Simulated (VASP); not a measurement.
Wanted: the native input for a VASP 6.6.1 run.

```yaml
Task: single point
Functional: PBE
Potentials_or_basis: VASP PAW PBE potentials, release 64 (Te, Mo_sv, Pt)
Cutoff: 500 eV
k_mesh: 4 × 4 × 3
Occupations: gaussian, width 0.2 eV
Spin: no spin polarisation
Dipole_correction: no
Further_INCAR_settings: ALGO = Normal; EDIFF = 1e-06; NBANDS = 33
```

The structure of Te2Mo2Pt lies in POSCAR:

```
Te2Mo2Pt
1.0
    4.4624597845      0.0000000028      0.0000000000
   -2.2312298947      3.8646035353      0.0000000000
    0.0000000000      0.0000000000      7.7255594365
Te Mo Pt
2 2 1
Direct
    0.3333333333      0.6666666667      0.7352191999
    0.6666666667      0.3333333333      0.2647808001
    0.3333333333      0.6666666667      0.0851055518
    0.6666666667      0.3333333333      0.9148944482
    0.0000000000      0.0000000000      0.0000000000
```

The cell was generated, and may not be a known phase.

These files were run (other wordings do the same):

INCAR

```
SYSTEM = Te2Mo2Pt
ALGO     = Normal         ! electronic algorithm
EDIFF    = 1E-6           ! SCF threshold, eV
ENCUT    = 500            ! plane-wave cutoff, eV
GGA      = PE             ! functional
GGA_COMPAT= .False.      
ISIF     = 2              ! what is computed and relaxed
ISMEAR   = 0              ! smearing method
LASPH    = .True.         ! aspherical terms in the spheres
LCHARG   = .False.        ! write CHGCAR
LREAL    = .False.        ! projectors in reciprocal space
LWAVE    = .False.        ! write WAVECAR
NBANDS   = 33             ! bands
NELM     = 120            ! most SCF steps
PREC     = Accurate       ! precision mode
SIGMA    = 0.2            ! smearing width, eV
```

KPOINTS

```
k-points
0
Gamma
  4 4 3
  0 0 0
```

Potentials or basis: VASP PAW PBE potentials, release 64 (Te, Mo_sv, Pt).

The run is started by

```sh
$ cat potpaw_PBE.64/Te/POTCAR potpaw_PBE.64/Mo_sv/POTCAR potpaw_PBE.64/Pt/POTCAR > POTCAR
$ mpirun -np 1 vasp_std > vasp.out
```

It gave:

```json
{
  "Pressure": "0.0 GPa",
  "Largest force": "0.010 eV/Å",
  "Band gap on the k mesh": "zero (bands 25 and 26 overlap by 0.36 eV)"
}
```

Caveat: the k points lie up to 0.41 Å⁻¹ apart; spin-orbit coupling is left out, which moves the levels of the heavy elements; this functional lacks dispersion, which binds layers or chains, so the pressure and a relaxed spacing across them are unreliable.

Wall time 67 s on 1 thread of Intel(R) Xeon(R) Processor (Emerald Rapids), with other jobs on the host, peak memory 0.26 GiB.
